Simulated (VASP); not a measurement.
# CmTe (Fm-3m) in VASP: single point with PBE

Aim: the single point of CmTe with PBE.

Everything below comes from runs of VASP 6.6.1. Logs are shortened: lines on timing, memory, paths and dates and some standing lists are left out, and cuts for length are marked.

### Step 1. The cell of the first run

It takes space group Fm-3m (No. 225, cubic). The conventional cell has a = 6.475 Å, b = 6.475 Å, c = 6.475 Å, α = 90.00°, β = 90.00°, γ = 90.00°. Cm (site symmetry m-3m) has 6 Te at 3.24 Å within 4.3 Å. Te (site symmetry m-3m) has 6 Cm at 3.24 Å within 4.3 Å.

### Step 2. Single point, PBE, collinear spin

The input, INCAR:

```
SYSTEM = CmTe
ALGO = Normal
EDIFF = 1E-6
ENCUT = 520
GGA = PE
ISIF = 2
ISMEAR = 0
ISPIN = 2
LASPH = .True.
LCHARG = .True.
LELF = .True.
LMAXMIX = 6
LORBIT = 11
LREAL = .False.
LVHAR = .True.
LWAVE = .False.
MAGMOM = 7 0
NBANDS = 23
NELM = 150
PREC = Accurate
SIGMA = 0.05
```

The input, KPOINTS:

```
k-points
0
Gamma
  6 6 6
  0 0 0
```

The input, POSCAR:

```
CmTe
1.0
    0.0000000000      3.2373614874      3.2373614874
    3.2373614874      0.0000000000      3.2373614874
    3.2373614874      3.2373614874      0.0000000000
Cm Te
1 1
Direct
    0.5000000000      0.5000000000      0.5000000000
    0.0000000000      0.0000000000      0.0000000000
```

Potentials or basis: VASP PAW PBE potentials, release 64 (Cm, Te).

Started as:

```
cat potpaw_PBE.64/Cm/POTCAR potpaw_PBE.64/Te/POTCAR > POTCAR
mpirun -np 1 vasp_std > vasp.out
```

OUTCAR:

```text
SYSTEM = CmTe
   EDIFF = 1E-6
   ENCUT = 520
   GGA = PE
   ISIF = 2
   ISMEAR = 0
   ISPIN = 2
   LASPH = .True.
   LORBIT = 11
   LREAL = .False.
   NELM = 150
   PREC = Accurate

 ion  position               nearest neighbor table
   1  0.500  0.500  0.500-   2 3.24   2 3.24   2 3.24   2 3.24   2 3.24   2 3.24
   2  0.000  0.000  0.000-   1 3.24   1 3.24   1 3.24   1 3.24   1 3.24   1 3.24

  LATTYP: Found a face centered cubic cell.
 ALAT       =     6.4747229748

  Lattice vectors:

 A1 = (   0.0000000000,   3.2373614874,   3.2373614874)
 A2 = (   3.2373614874,   0.0000000000,   3.2373614874)
 A3 = (   3.2373614874,   3.2373614874,   0.0000000000)

Analysis of symmetry for initial positions (statically):
=====================================================================
 Subroutine PRICEL returns:
 Original cell was already a primitive cell.

 Routine SETGRP: Setting up the symmetry group for a
 face centered cubic supercell.

 Subroutine GETGRP returns: Found 48 space group operations
 (whereof 48 operations were pure point group operations)
 out of a pool of 48 trial point group operations.

The static configuration has the point symmetry O_h .

Analysis of symmetry for dynamics (positions and initial velocities):
=====================================================================
 Subroutine PRICEL returns:
 Original cell was already a primitive cell.

 Routine SETGRP: Setting up the symmetry group for a
 face centered cubic supercell.

 Subroutine GETGRP returns: Found 48 space group operations
 (whereof 48 operations were pure point group operations)
 out of a pool of 48 trial point group operations.

The dynamic configuration has the point symmetry O_h .

Analysis of structural, dynamic, and magnetic symmetry:
=====================================================================
 Subroutine PRICEL returns:
 Original cell was already a primitive cell.

 Routine SETGRP: Setting up the symmetry group for a
 face centered cubic supercell.

 Subroutine GETGRP returns: Found 48 space group operations
 (whereof 48 operations were pure point group operations)
 out of a pool of 48 trial point group operations.

The overall configuration has the point symmetry O_h .

 Subroutine INISYM returns: Found 48 space group operations
 (whereof 48 operations are pure point group operations),
 and found     1 'primitive' translations

----------------------------------------------------------------------------------------

                                     Primitive cell

  volume of cell :      67.8584

  direct lattice vectors                    reciprocal lattice vectors
     0.000000000  3.237361487  3.237361487    -0.154446762  0.154446762  0.154446762
     3.237361487  0.000000000  3.237361487     0.154446762 -0.154446762  0.154446762
     3.237361487  3.237361487  0.000000000     0.154446762  0.154446762 -0.154446762

  length of vectors
     4.578320522  4.578320522  4.578320522     0.267509639  0.267509639  0.267509639

  position of ions in fractional coordinates (direct lattice)
     0.500000000  0.500000000  0.500000000
     0.000000000  0.000000000  0.000000000

  ion indices of the primitive-cell ions
   primitive index   ion index
                 1           1
                 2           2

----------------------------------------------------------------------------------------

 KPOINTS: k-points

Automatic generation of k-mesh.
 Grid dimensions read from file:
 generate k-points for:    6    6    6

 Generating k-lattice:

  Cartesian coordinates                     Fractional coordinates (reciprocal lattice)
    -0.025741127  0.025741127  0.025741127     0.166666667  0.000000000  0.000000000
     0.025741127 -0.025741127  0.025741127     0.000000000  0.166666667  0.000000000
     0.025741127  0.025741127 -0.025741127     0.000000000  0.000000000  0.166666667

  Length of vectors
     0.044584940  0.044584940  0.044584940

  Shift w.r.t. Gamma in fractional coordinates (k-lattice)
     0.000000000  0.000000000  0.000000000

 Subroutine IBZKPT returns following result:
 ===========================================

 Found     16 irreducible k-points:

 Following reciprocal coordinates:
            Coordinates               Weight
  0.000000  0.000000  0.000000      1.000000
  0.166667  0.000000  0.000000      8.000000
  0.333333  0.000000  0.000000      8.000000
  0.500000  0.000000  0.000000      4.000000
  0.166667  0.166667  0.000000      6.000000
  0.333333  0.166667  0.000000     24.000000
[... 8 lines left out ...]
 -0.333333  0.333333  0.166667     24.000000
 -0.333333  0.500000  0.166667     12.000000
   k-points           NKPTS =     16   k-points in BZ     NKDIM =     16   number of bands    NBANDS=     23
   number of dos      NEDOS =    301   number of ions     NIONS =      2
   total plane-waves  NPLWV =  46656
   dimension x,y,z NGX =    36 NGY =   36 NGZ =   36
   dimension x,y,z NGXF=    72 NGYF=   72 NGZF=   72
   ions per type =               1   1
   NGX,Y,Z   is equivalent  to a cutoff of  13.07, 13.07, 13.07 a.u.
   NGXF,Y,Z  is equivalent  to a cutoff of  26.14, 26.14, 26.14 a.u.
 SYSTEM =  CmTe
   PREC   = accura    normal or accurate (medium, high low for compatibility)
   ISTART =      0    job   : 0-new  1-cont  2-samecut
   ICHARG =      2    charge: 1-file 2-atom 10-const
   ISPIN  =      2    spin polarized calculation?
   LNONCOLLINEAR =      F non collinear calculations
   LSORBIT =      F    spin-orbit coupling
   LASPH  =      T    aspherical Exc in radial PAW
   ENCUT  =  520.0 eV  38.22 Ry    6.18 a.u.   8.51  8.51  8.51*2*pi/ulx,y,z
   NELM   =    150;   NELMIN=  2; NELMDL= -5     # of ELM steps
   EDIFF  = 0.1E-05   stopping-criterion for ELM
   LREAL  =      F    real-space projection
   EDIFFG = 0.1E-04   stopping-criterion for IOM
   NSW    =      0    number of steps for IOM
   IBRION =     -1    ionic relax: 0-MD 1-quasi-New 2-CG
   NFREE  =      0    steps in history (QN), initial steepest desc. (CG)
   ISIF   =      2    stress and relaxation
   ISYM   =      2    0-nonsym 1-usesym 2-fastsym
   POTIM  = 0.5000    time-step for ionic-motion
   TEBEG  =    0.0;   TEEND  =   0.0 temperature during run
   PSTRESS=    0.0 pullay stress
   NELECT =      24.0000    total number of electrons
   NUPDOWN=      -1.0000    fix difference up-down
   EMIN   =  10.00;   EMAX   =-10.00  energy-range for DOS
   EFERMI =   0.00;   METHOD = LEGACY
   ISMEAR =     0;   SIGMA  =   0.05  broadening in eV -4-tet -1-fermi 0-gaus
   EFERMI_NEDOS =   21; number of points for ismear=-14 and -15
   IALGO  =     38    algorithm
   IMIX   =      4    mixing-type and parameters
     AMIX     =   0.40;   BMIX     =  1.00
     AMIX_MAG =   1.60;   BMIX_MAG =  1.00
  volume/ion in A,a.u.               =      33.93       228.97
  Fermi-wavevector in a.u.,A,eV,Ry     =   1.157739  2.187810 18.236704  1.340360
  Thomas-Fermi vector in A             =   2.294348
   LORBIT       =     11    0 simple, 1 ext, 2 COOP (PROOUT), +10 PAW based schemes
   GGA     = PE    functional components
   LHFCALC =     F    Hartree Fock is set to
   AEXX    =    0.0000 exact exchange contribution
   IVDW    =     0    specifies the selected vdW correction
   LEPSILON=     F    determine dielectric tensor
   LRPA    =     F    only Hartree local field effects (RPA)
 spin polarized calculation
 Gauss-broadening in eV      SIGMA  =   0.05
  energy-cutoff  :      520.00
  volume of cell :       67.86
 maximum number of plane-waves:      1853
 NGX is ok and might be reduce to    36
   NGX = 17   NGY = 17   NGZ = 17

 number of electron      23.9999999 magnetization       6.7215858

 Free energy of the ion-electron system (eV)
  ---------------------------------------------------
  ext. energy  EPLUGINS =         0.00000000
  ---------------------------------------------------
  free energy    TOTEN  =       -23.12671824 eV

  energy without entropy =      -23.12218127  energy(sigma->0) =      -23.12444975

 E-fermi :   8.1642     XC(G=0):  -9.7181

 val. band max:        8.1570104923   @ k =   0.1667   0.0000   0.0000
 cond. band min:       8.1665741423   @ k =   0.5000   0.1667   0.0000
 fundamental gap:      0.0095636500
 Fermi energy:         8.1642331468

 spin component 1

 k-point     1 :       0.0000    0.0000    0.0000
  band No.  band energies     occupation
      1     -44.5468      1.00000
      2     -14.4537      1.00000
      3     -14.4537      1.00000
      4     -14.4537      1.00000
      5      -4.4850      1.00000
      6       4.3121      1.00000
[... 15 lines left out ...]
     22      13.8601      0.00000
     23      18.7763      0.00000
[... 366 lines left out ...]
  band No.  band energies     occupation
      1     -44.5451      1.00000
      2     -14.5373      1.00000
      3     -14.5084      1.00000
      4     -14.4972      1.00000
      5      -3.7419      1.00000
      6       3.7971      1.00000
[... 15 lines left out ...]
     22      14.8802      0.00000
     23      15.9260      0.00000
 Fermi energy:         8.1642331468

 spin component 2

 k-point     1 :       0.0000    0.0000    0.0000
  band No.  band energies     occupation
      1     -40.9470      1.00000
      2     -11.8445      1.00000
      3     -11.8445      1.00000
      4     -11.8445      1.00000
      5      -4.4685      1.00000
      6       5.6181      1.00000
[... 15 lines left out ...]
     22      14.0891      0.00000
     23      19.4843      0.00000
[... 367 lines left out ...]
      1     -40.9445      1.00000
      2     -11.9664      1.00000
      3     -11.9238      1.00000
      4     -11.9115      1.00000
      5      -3.7412      1.00000
      6       4.1755      1.00000
[... 15 lines left out ...]
     22      15.3894      0.00000
     23      16.6310      0.00000

------------------------ aborting loop because EDIFF is reached ----------------------------------------

  FORCE on cell =-STRESS in cart. coord.  units (eV):
  Direction    XX          YY          ZZ          XY          YZ          ZX
  --------------------------------------------------------------------------------------
  -------------------------------------------------------------------------------------
  Total       -1.9868523     -1.9868523     -1.9868523     -0.0000000     -0.0000000     -0.0000000
  in kB      -46.9107716    -46.9107716    -46.9107716     -0.0000000     -0.0000000     -0.0000000
  external PRESSURE =     -46.9107716 kB  Pullay stress =       0.0000000 kB

 VOLUME and BASIS-vectors are now :
 -----------------------------------------------------------------------------
  energy-cutoff  :      520.00
  volume of cell :       67.86
      direct lattice vectors                 reciprocal lattice vectors
     0.000000000  3.237361487  3.237361487    -0.154446762  0.154446762  0.154446762
     3.237361487  0.000000000  3.237361487     0.154446762 -0.154446762  0.154446762
     3.237361487  3.237361487  0.000000000     0.154446762  0.154446762 -0.154446762

 POSITION                                       TOTAL-FORCE (eV/Angst)
 -----------------------------------------------------------------------------------
      3.23736      3.23736      3.23736        -0.000000     -0.000000     -0.000000
      0.00000      0.00000      0.00000         0.000000      0.000000      0.000000
 -----------------------------------------------------------------------------------
    total drift:                                0.000000      0.000000      0.000000

  FREE ENERGIE OF THE ION-ELECTRON SYSTEM (eV)
  ---------------------------------------------------
  free  energy   TOTEN  =       -23.1267182354 eV

  energy  without entropy=      -23.1221812708  energy(sigma->0) =      -23.12444975

 total charge

# of ion       s       p       d       f       tot
--------------------------------------------------
    1        2.124   6.245   0.585   7.177  16.132
    2        1.338   2.075   0.034   0.000   3.448
--------------------------------------------------
tot          3.462   8.321   0.619   7.177  19.579

 magnetization (x)

# of ion       s       p       d       f       tot
--------------------------------------------------
    1        0.022  -0.124   0.106   6.518   6.522
    2       -0.003  -0.048   0.002   0.000  -0.049
--------------------------------------------------
tot          0.019  -0.172   0.108   6.518   6.474
```

Wall time 2 min (1 thread of Intel Xeon Platinum 8375C at 2.90GHz (Ice Lake), shared host); peak memory 0.28 GiB.

What came out:

```yaml
Free_energy: -23.1267 eV
Pressure: -4.7 GPa
Net_moment: 6.72 μB per cell
Site_moments: Cm +6.52; Te -0.05 μB
Valence_electrons_inside_the_program's_atomic_spheres: Cm 16.13; Te 3.45
```

Levels at points of the mesh, in eV from the Fermi level:
Spin up:
```tsv
k point	band 11	band 12	band 13	band 14	band 15	band 16	band 17	band 18	band 19	band 20
(0.00, 0.00, 0.00)	-3.26	-3.26	-1.44	-1.44	-1.44	-0.08	-0.08	-0.08	-0.05	0.51
(0.50, 0.00, 0.00)	-3.34	-3.30	-3.30	-3.26	-3.22	1.83	1.98	1.98	2.00	4.94
(0.50, 0.50, 0.00)	-3.32	-3.32	-3.22	-2.27	-2.27	-1.57	0.16	1.46	2.85	2.85
```
Spin down:
```tsv
k point	band 6	band 7	band 8	band 9	band 10	band 11	band 12	band 13
(0.00, 0.00, 0.00)	-2.55	-2.55	-2.55	0.14	0.38	0.56	0.56	0.56
(0.50, 0.00, 0.00)	-5.71	-3.69	-3.69	0.02	0.28	0.28	0.40	0.40
(0.50, 0.50, 0.00)	-4.12	-3.04	-3.04	-1.06	0.30	0.36	0.39	0.39
```

Caveat: the magnetic or orbital state may not be the lowest; the cell stands under tension; spin-orbit coupling is left out, which moves the levels of the heavy elements.
